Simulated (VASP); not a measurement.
CdF2:

```xyz
3
Lattice="0.0000 2.6940 2.6940 2.6940 0.0000 2.6940 2.6940 2.6940 0.0000" Properties=species:S:1:pos:R:3 pbc="T T T"
Cd    0.0000    0.0000    0.0000
F     1.3470    1.3470    1.3470
F     4.0410    4.0410    4.0410
```

| Quantity | Value |
| --- | --- |
| Program | VASP 6.6.1 |
| Task | relaxation of cell and atoms |
| Functional | LDA |
| Potentials or basis | VASP PAW LDA potentials, release 64 (Cd, F) |
| Cutoff | 600 eV |
| k mesh | 6 × 6 × 6 |
| Occupations | gaussian, width 0.01 eV |
| Spin | no spin polarisation |

At the start: pressure -4.9 GPa; volume 13.03 Å³/atom.

Problem. How do energy, volume and symmetry change on relaxing?

Solution. Over 3 steps the energy falls by 8.8 meV/atom and the volume is 12.48 Å³/atom (-4.2 %); space group Fm-3m (No. 225, to 0.1 Å) before and after.

Step by step:
```
step  energy change (eV)  largest force (eV/Å)  pressure (GPa)  volume (Å³)
   1              0.0000                0.0000           -4.92        39.10
   2             -0.0228                0.0000            2.05        36.88
   3             -0.0265                0.0000            0.00        37.45
```

Final structure:
```cif
data_structure
_symmetry_space_group_name_H-M 'P 1'
_symmetry_Int_Tables_number 1
_cell_length_a 3.7556
_cell_length_b 3.7556
_cell_length_c 3.7556
_cell_angle_alpha 60.000
_cell_angle_beta 60.000
_cell_angle_gamma 60.000
_cell_volume 37.45
loop_
_atom_site_label
_atom_site_type_symbol
_atom_site_fract_x
_atom_site_fract_y
_atom_site_fract_z
_atom_site_occupancy
Cd1 Cd 0.00000 0.00000 0.00000 1
F1 F 0.25000 0.25000 0.25000 1
F2 F 0.75000 0.75000 0.75000 1
```

Time and hardware: the LDA cell relaxation behind this (3 atoms in its input) needed 40 s on one MPI rank of Intel Xeon (Emerald Rapids). Launch command: `mpirun -np 1 vasp_std > vasp.out`. The host was shared with other jobs.
